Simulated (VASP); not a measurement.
# Ti (P6_3/mmc) in VASP: a series of runs

The runs below take Ti through single point, with PBEsol.

All numbers are computed with VASP 6.6.1; they aren't measurements. Logs are shortened: lines on timing, memory, paths and dates and some standing lists are left out, and cuts for length are marked.

### 1 The cell of the first run

Symmetry: P6_3/mmc, No. 194, hexagonal system. Conventional cell: a = 2.900 Å, b = 2.900 Å, c = 4.591 Å, α = 90.00°, β = 90.00°, γ = 120.00°. Ti (site symmetry -6m2) has 12 Ti at 2.84 to 2.90 Å within 3.7 Å.

### 2 Single point, PBEsol

INCAR

```
SYSTEM = Ti
PREC = Accurate
ENCUT = 520
EDIFF = 1E-6
ISMEAR = 0
SIGMA = 0.1
LREAL = .False.
LASPH = .True.
NELM = 60
ALGO = Fast
ISIF = 2
LWAVE = .False.
LCHARG = .True.
GGA = PS
LELF = .True.
LVHAR = .True.
NBANDS = 19
ISYM = 0
```

KPOINTS

```
Automatic mesh
0
Gamma
  12 5 20
  0 0 0
```

POSCAR

```
Ti
1.0
    2.9004352002      0.0000000000      0.0000000000
    0.0000000000      6.8054953042      0.0000000000
    1.4502176001      1.8542054563      1.6944956149
Ti
2
Direct
    0.0833333333      0.7500000000      0.8333333333
    0.9166666667      0.2500000000      0.1666666667
```

Potentials or basis: VASP PAW PBE potentials, release 64 (Ti_sv).

Started as:

```bash
cat potpaw_PBE.64/Ti_sv/POTCAR > POTCAR
mpirun -np 1 vasp_std > vasp.out
```

OUTCAR:

```text
SYSTEM = Ti
   PREC = Accurate
   ENCUT = 520
   EDIFF = 1E-6
   ISMEAR = 0
   LREAL = .False.
   LASPH = .True.
   NELM = 60
   ISIF = 2
   GGA = PS
   ISYM = 0

 ion  position               nearest neighbor table
   1  0.083  0.750  0.833-   2 2.84   2 2.84   2 2.84   2 2.84   2 2.84
   2  0.917  0.250  0.167-   1 2.84   1 2.84   1 2.84   1 2.84   1 2.84

IMPORTANT INFORMATION: All symmetrisations will be switched off!
NOSYMM: (Re-)initialisation of all symmetry stuff for point group C_1.

----------------------------------------------------------------------------------------

                                     Primitive cell

  volume of cell :      33.4475

  direct lattice vectors                    reciprocal lattice vectors
     2.900435200  0.000000000  0.000000000     0.344775846  0.000000000 -0.295073056
     0.000000000  6.805495304  0.000000000     0.000000000  0.146940076 -0.160789493
     1.450217600  1.854205456  1.694495615     0.000000000  0.000000000  0.590146113

  length of vectors
     2.900435200  6.805495304  2.900435200     0.453804465  0.217817922  0.590146113

  position of ions in fractional coordinates (direct lattice)
     0.083333333  0.750000000  0.833333333
     0.916666667  0.250000000  0.166666667

  ion indices of the primitive-cell ions
   primitive index   ion index
                 1           1
                 2           2

----------------------------------------------------------------------------------------

 KPOINTS: Automatic mesh

Automatic generation of k-mesh.
 Grid dimensions read from file:
 generate k-points for:   12    5   20

 Generating k-lattice:

  Cartesian coordinates                     Fractional coordinates (reciprocal lattice)
     0.028731321  0.000000000 -0.024589421     0.083333333  0.000000000  0.000000000
     0.000000000  0.029388015 -0.032157899     0.000000000  0.200000000  0.000000000
     0.000000000  0.000000000  0.029507306     0.000000000  0.000000000  0.050000000

  Length of vectors
     0.037817039  0.043563584  0.029507306

  Shift w.r.t. Gamma in fractional coordinates (k-lattice)
     0.000000000  0.000000000  0.000000000

 -----------------------------------------------------------------------------
|                                                                             |
|           W    W    AA    RRRRR   N    N  II  N    N   GGGG   !!!           |
|           W    W   A  A   R    R  NN   N  II  NN   N  G    G  !!!           |
|           W    W  A    A  R    R  N N  N  II  N N  N  G       !!!           |
|           W WW W  AAAAAA  RRRRR   N  N N  II  N  N N  G  GGG   !            |
|           WW  WW  A    A  R   R   N   NN  II  N   NN  G    G                |
|           W    W  A    A  R    R  N    N  II  N    N   GGGG   !!!           |
|                                                                             |
|     Your reciprocal lattice and k-lattice belong to different lattice       |
|     classes:                                                                |
|                                                                             |
|        The reciprocal lattice is hexagonal,                                 |
|        whereas your k-lattice is triclinic.                                 |
|                                                                             |
|     Results are often still useful ...                                      |
|                                                                             |
 -----------------------------------------------------------------------------

 WARNING: IBZKPT: internal override: KBLOWUP is changed to .FALSE.
      ... skipping the blow-up phase ...

 Subroutine IBZKPT returns following result:
 ===========================================

 Found    602 irreducible k-points:

 Following reciprocal coordinates:
            Coordinates               Weight
  0.000000  0.000000  0.000000      1.000000
  0.083333  0.000000  0.000000      2.000000
  0.166667  0.000000  0.000000      2.000000
  0.250000  0.000000  0.000000      2.000000
  0.333333  0.000000  0.000000      2.000000
  0.416667  0.000000  0.000000      2.000000
[... 16 lines left out ...]
  0.250000  0.400000  0.000000      2.000000
  0.333333  0.400000  0.000000      2.000000
 [... further k-points ...]
   k-points           NKPTS =    602   k-points in BZ     NKDIM =    602   number of bands    NBANDS=     19
   number of dos      NEDOS =    301   number of ions     NIONS =      2
   total plane-waves  NPLWV =  31104
   dimension x,y,z NGX =    24 NGY =   54 NGZ =   24
   dimension x,y,z NGXF=    48 NGYF=  108 NGZF=   48
   ions per type =               2
   NGX,Y,Z   is equivalent  to a cutoff of  13.76, 13.19, 13.76 a.u.
   NGXF,Y,Z  is equivalent  to a cutoff of  27.51, 26.38, 27.51 a.u.
 SYSTEM =  Ti
   PREC   = accura    normal or accurate (medium, high low for compatibility)
   ISTART =      0    job   : 0-new  1-cont  2-samecut
   ICHARG =      2    charge: 1-file 2-atom 10-const
   ISPIN  =      1    spin polarized calculation?
   LNONCOLLINEAR =      F non collinear calculations
   LSORBIT =      F    spin-orbit coupling
   LASPH  =      T    aspherical Exc in radial PAW
   ENCUT  =  520.0 eV  38.22 Ry    6.18 a.u.   5.39 12.65  5.39*2*pi/ulx,y,z
   NELM   =     60;   NELMIN=  2; NELMDL= -5     # of ELM steps
   EDIFF  = 0.1E-05   stopping-criterion for ELM
   LREAL  =      F    real-space projection
   EDIFFG = 0.1E-04   stopping-criterion for IOM
   NSW    =      0    number of steps for IOM
   IBRION =     -1    ionic relax: 0-MD 1-quasi-New 2-CG
   NFREE  =      0    steps in history (QN), initial steepest desc. (CG)
   ISIF   =      2    stress and relaxation
   ISYM   =      0    0-nonsym 1-usesym 2-fastsym
   POTIM  = 0.5000    time-step for ionic-motion
   TEBEG  =    0.0;   TEEND  =   0.0 temperature during run
   PSTRESS=    0.0 pullay stress
   NELECT =      24.0000    total number of electrons
   NUPDOWN=      -1.0000    fix difference up-down
   EMIN   =  10.00;   EMAX   =-10.00  energy-range for DOS
   EFERMI =   0.00;   METHOD = LEGACY
   ISMEAR =     0;   SIGMA  =   0.10  broadening in eV -4-tet -1-fermi 0-gaus
   EFERMI_NEDOS =   21; number of points for ismear=-14 and -15
   IALGO  =     68    algorithm
   IMIX   =      4    mixing-type and parameters
     AMIX     =   0.40;   BMIX     =  1.00
     AMIX_MAG =   1.60;   BMIX_MAG =  1.00
  volume/ion in A,a.u.               =      16.72       112.86
  Fermi-wavevector in a.u.,A,eV,Ry     =   1.465629  2.769638 29.226255  2.148069
  Thomas-Fermi vector in A             =   2.581463
   LORBIT       =      0    0 simple, 1 ext, 2 COOP (PROOUT), +10 PAW based schemes
   GGA     = PS    functional components
   LHFCALC =     F    Hartree Fock is set to
   AEXX    =    0.0000 exact exchange contribution
   IVDW    =     0    specifies the selected vdW correction
   LEPSILON=     F    determine dielectric tensor
   LRPA    =     F    only Hartree local field effects (RPA)
 non-spin polarized calculation
 RMM-DIIS sequential band-by-band and
 Gauss-broadening in eV      SIGMA  =   0.10
  energy-cutoff  :      520.00
  volume of cell :       33.45
 maximum number of plane-waves:       929
 NGX is ok and might be reduce to    24

 number of electron      24.0000000 magnetization

 Free energy of the ion-electron system (eV)
  ---------------------------------------------------
  ext. energy  EPLUGINS =         0.00000000
  ---------------------------------------------------
  free energy    TOTEN  =       -16.68409946 eV

  energy without entropy =      -16.67434450  energy(sigma->0) =      -16.67922198

 E-fermi :   8.6249     XC(G=0): -11.8176

 val. band max:        8.6233918811   @ k =   0.1667   0.2000   0.5000
 cond. band min:       8.6249834131   @ k =   0.1667   0.2000   0.1500
 fundamental gap:      0.0015915320
 Fermi energy:         8.6248809066

 k-point     1 :       0.0000    0.0000    0.0000
  band No.  band energies     occupation
      1     -47.9558      2.00000
      2     -47.7928      2.00000
      3     -24.6945      2.00000
      4     -23.9625      2.00000
      5     -23.9618      2.00000
      6     -23.8819      2.00000
[... 11 lines left out ...]
     18      10.2929      0.00000
     19      11.9173      0.00000

 k-point     2 :       0.0833    0.0000    0.0000
  band No.  band energies     occupation
      1     -47.9450      2.00000
      2     -47.7923      2.00000
      3     -24.6646      2.00000
      4     -23.9954      2.00000
      5     -23.9722      2.00000
      6     -23.9132      2.00000
[... 11 lines left out ...]
     18      10.2879      0.00000
     19      11.9799      0.00000

 k-point     3 :       0.1667    0.0000    0.0000
  band No.  band energies     occupation
      1     -47.9156      2.00000
      2     -47.7911      2.00000
      3     -24.5879      2.00000
      4     -24.0840      2.00000
      5     -24.0359      2.00000
      6     -23.9965      2.00000
[... 11 lines left out ...]
     18      10.5734      0.00000
     19      12.0691      0.00000

 k-point     4 :       0.2500    0.0000    0.0000
  band No.  band energies     occupation
      1     -47.8752      2.00000
      2     -47.7893      2.00000
      3     -24.5116      2.00000
      4     -24.2258      2.00000
      5     -24.1547      2.00000
      6     -24.0236      2.00000
[... 11 lines left out ...]
     18      11.0561      0.00000
     19      12.0606      0.00000

 k-point     5 :       0.3333    0.0000    0.0000
  band No.  band energies     occupation
      1     -47.8344      2.00000
      2     -47.7875      2.00000
      3     -24.5150      2.00000
      4     -24.3926      2.00000
      5     -24.1614      2.00000
      6     -24.0422      2.00000
[... 11 lines left out ...]
     18      11.6265      0.00000
     19      12.0282      0.00000

 k-point     6 :       0.4167    0.0000    0.0000
  band No.  band energies     occupation
      1     -47.8038      2.00000
      2     -47.7866      2.00000
      3     -24.5666      2.00000
      4     -24.5186      2.00000
      5     -24.1059      2.00000
      6     -24.0445      2.00000
[... 11 lines left out ...]
     18      12.1743      0.00000
     19      12.1805      0.00000

 k-point     7 :       0.5000    0.0000    0.0000
  band No.  band energies     occupation
      1     -47.7895      2.00000
      2     -47.7895      2.00000
      3     -24.5783      2.00000
      4     -24.5775      2.00000
      5     -24.0647      2.00000
      6     -24.0639      2.00000
[... 11 lines left out ...]
     18      12.2762      0.00000
     19      12.6075      0.00000

 k-point     8 :       0.0000    0.2000    0.0000
  band No.  band energies     occupation
      1     -47.9404      2.00000
      2     -47.8086      2.00000
      3     -24.6199      2.00000
      4     -23.9628      2.00000
      5     -23.9515      2.00000
      6     -23.9509      2.00000
[... 256 lines left out ...]
 k-point    20 :       0.0000    0.4000    0.0000
  band No.  band energies     occupation
      1     -47.9000      2.00000
      2     -47.8497      2.00000
      3     -24.4218      2.00000
      4     -24.1710      2.00000
      5     -23.9229      2.00000
      6     -23.9223      2.00000
[... 11 lines left out ...]
     18      11.2710      0.00000
     19      11.7568      0.00000

 k-point    21 :       0.0833    0.4000    0.0000
  band No.  band energies     occupation
      1     -47.8734      2.00000
      2     -47.8651      2.00000
      3     -24.3228      2.00000
      4     -24.2824      2.00000
      5     -23.9332      2.00000
      6     -23.9264      2.00000
[... 11 lines left out ...]
     18      11.5520      0.00000
     19      11.5724      0.00000

 k-point    22 :       0.1667    0.4000    0.0000
  band No.  band energies     occupation
      1     -47.8686      2.00000
      2     -47.8387      2.00000
      3     -24.3905      2.00000
      4     -24.2625      2.00000
      5     -24.0095      2.00000
      6     -23.9670      2.00000
[... 11 lines left out ...]
     18      11.5048      0.00000
     19      11.6778      0.00000

 k-point    23 :       0.2500    0.4000    0.0000
  band No.  band energies     occupation
      1     -47.8599      2.00000
      2     -47.8048      2.00000
      3     -24.4706      2.00000
      4     -24.2876      2.00000
      5     -24.1132      2.00000
      6     -24.0033      2.00000
[... 11 lines left out ...]
     18      11.3663      0.00000
     19      11.8909      0.00000

 k-point    24 :       0.3333    0.4000    0.0000
  band No.  band energies     occupation
      1     -47.8423      2.00000
      2     -47.7796      2.00000
      3     -24.5151      2.00000
      4     -24.3567      2.00000
      5     -24.2076      2.00000
      6     -24.0573      2.00000
[... 11 lines left out ...]
     18      11.5047      0.00000
     19      12.1151      0.00000

 [... further k-points ...]

------------------------ aborting loop because EDIFF is reached ----------------------------------------

  FORCE on cell =-STRESS in cart. coord.  units (eV):
  Direction    XX          YY          ZZ          XY          YZ          ZX
  --------------------------------------------------------------------------------------
  -------------------------------------------------------------------------------------
  Total       -0.0747604     -0.0713173     -0.0410997      0.0005331     -0.0024659      0.0007344
  in kB       -3.5811177     -3.4161907     -1.9687276      0.0255372     -0.1181181      0.0351806
  external PRESSURE =      -2.9886787 kB  Pullay stress =       0.0000000 kB

 VOLUME and BASIS-vectors are now :
 -----------------------------------------------------------------------------
  energy-cutoff  :      520.00
  volume of cell :       33.45
      direct lattice vectors                 reciprocal lattice vectors
     2.900435200  0.000000000  0.000000000     0.344775846  0.000000000 -0.295073056
     0.000000000  6.805495304  0.000000000     0.000000000  0.146940076 -0.160789493
     1.450217600  1.854205456  1.694495615     0.000000000  0.000000000  0.590146113

 POSITION                                       TOTAL-FORCE (eV/Angst)
 -----------------------------------------------------------------------------------
      1.45022      6.64929      1.41208         0.001185     -0.004719     -0.000357
      2.90044      2.01041      0.28242        -0.001185      0.004719      0.000357
 -----------------------------------------------------------------------------------
    total drift:                                0.000005      0.000008     -0.000001

  FREE ENERGIE OF THE ION-ELECTRON SYSTEM (eV)
  ---------------------------------------------------
  free  energy   TOTEN  =       -16.6840994603 eV

  energy  without entropy=      -16.6743445049  energy(sigma->0) =      -16.67922198
```

Run time: 16 min. Hardware: 1 thread of AMD EPYC 9R45 (Zen 5), shared host; peak memory 0.4 GiB.

Results:

```yaml
Free_energy: -16.6841 eV
Pressure: -0.3 GPa
Largest_force: 0.005 eV/Å
Band_gap_on_the_k_mesh: zero (bands 12 and 13 overlap by 1.14 eV)
```

Forces on the atoms (eV/Å):
```
Ti   0.001 -0.005  0.000
Ti  -0.001  0.005  0.000
```

Stress tensor (GPa, compression positive):
```
-0.36  0.00  0.00
 0.00 -0.34 -0.01
 0.00 -0.01 -0.20
```

Caveat: the PAW data sets were made with another functional, which shifts forces and pressure a little.

(Continued in part 2 of 2.)
